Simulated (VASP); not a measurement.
The system is Nb.

```
Nb
1.0
    -1.63529    1.63529    1.63529
     1.63529   -1.63529    1.63529
     1.63529    1.63529   -1.63529
Nb
1
Direct
  0.00000 0.00000 0.00000
```

Base run:

```yaml
Program: VASP 6.6.1
Functional: PBEsol
Potentials_or_basis: VASP PAW PBE potentials, release 64 (Nb_sv)
Cutoff: 500 eV
k_mesh: 13 × 13 × 13
Occupations: fermi-dirac, width 0.1 eV
Spin: no spin polarisation
```

Its results: band gap on the k mesh zero (an odd number of electrons rules out a gap without spin polarisation); pressure -0.4 GPa.

Q: The run is repeated on the same cell with these changes: k mesh from 13 × 13 × 13 to 22 × 22 × 22. What comes out?

A: Band gap on the k mesh zero (an odd number of electrons rules out a gap without spin polarisation); pressure 0.1 GPa.

Caveats: the PAW data sets were made with another functional, which shifts forces and pressure a little.

Of two timed runs behind this (PBEsol single point), the shorter took 10 s of wall time and the longer 56 s, on one MPI rank of Intel Xeon (Emerald Rapids) or Intel Xeon 8481C. Launch command: `mpirun -np 1 vasp_std > vasp.out`. The hosts were shared with other jobs.
